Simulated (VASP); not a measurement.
Here is a VASP 6.6.1 calculation.

INCAR

```
SYSTEM = BN
ALGO     = Normal         ! electronic algorithm
DIPOL    = 0.5 0.5 0.500
EDIFF    = 1E-6           ! SCF threshold, eV
ENCUT    = 520            ! plane-wave cutoff, eV
GGA      = CA             ! functional
GGA_COMPAT= .False.      
IDIPOL   = 3            
ISIF     = 2              ! what is computed and relaxed
ISMEAR   = 0              ! smearing method
LASPH    = .True.         ! aspherical terms in the spheres
LCHARG   = .False.        ! write CHGCAR
LDIPOL   = .True.       
LREAL    = .False.        ! projectors in reciprocal space
LWAVE    = .False.        ! write WAVECAR
NBANDS   = 11             ! bands
NELM     = 120            ! most SCF steps
NELMDL   = -8           
PREC     = Accurate       ! precision mode
SIGMA    = 0.02           ! smearing width, eV
```

Contents of KPOINTS:

```
k-points
0
Gamma
  12 12 1
  0 0 0
```

The input POSCAR:

```
BN
1.0
    2.3970000000      0.0000000000      0.0000000000
   -1.1985000000      2.0758628929      0.0000000000
    0.0000000000      0.0000000000     28.0000000000
B N
1 1
Direct
    0.3333333333      0.6666666667      0.5076607143
    0.6666666667      0.3333333333      0.4923392857
```

Potentials or basis: VASP PAW LDA potentials, release 64 (B, N).

Command:

```bash
$ cat potpaw_LDA.64/B/POTCAR potpaw_LDA.64/N/POTCAR > POTCAR
$ mpirun -np 1 vasp_std > vasp.out
```

(1) Estimate the largest force.

(2) Estimate the band gap on the k mesh.

Results:

(1) 6.371 eV/Å.

(2) 2.34 eV.

The LDA single point behind this (2 atoms in its input) took 54 s of wall time on one MPI rank of Intel Xeon Platinum 8488C (Sapphire Rapids). The host was shared, so the time is rough.
